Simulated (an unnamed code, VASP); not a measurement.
**Ge: VASP beside the unnamed code**

```
Ge
1.0
    -2.57449    2.57449    1.41837
     2.57449   -2.57449    1.41837
     2.57449    2.57449   -1.41837
Ge
2
Cartesian
  2.5745 0.0000 0.7092
  0.0000 0.0000 1.4184
```

Change from the starting cell: strain +0.000 along x and y, +0.015 along z, atoms carried along.

Alike in both runs: task single point; functional PBEsol; k mesh 20 × 20 × 20; occupations gaussian, width 0.15 eV; no spin polarisation.

```csv
,VASP,unnamed code
version,VASP 6.6.1,unnamed code
potentials or method,"VASP PAW PBE potentials, release 64 (Ge_d)","scalar-relativistic, plane waves, PAW"
plane-wave cutoff (eV),520,420
valence electrons in the cell,28,28
```

The unnamed code gave:

| Property | Result |
| --- | --- |
| gap on the k mesh at the Fermi level (eV) | none |
| pressure (GPa) | -1.8 |
| traceless stress, the component that is largest in VASP (GPa) | 0.07 |

**Question.** Estimate VASP's values.

**Answer.** gap on the k mesh at the Fermi level (eV): none; pressure (GPa): -1.9; traceless stress, the component that is largest in VASP (GPa): 0.09.

VASP's potentials were made for PBE, not for PBEsol. A gap of «none» marks a metal or a gap that the smearing closes.

How long it took:

- unnamed code: 7.6 s of wall time on 1 thread of an AMD EPYC 9R45 (Zen 5), started by `dft run input.yaml --threads 1 --pin off --max-ram 2560MiB --backend cpu --events-out ev --progress --plain --runs-dir out`.

Each run was timed once on a shared host, so it is rough. A time includes anything else that the run computed. The unnamed code was a development build. These times show the scale of the cost.
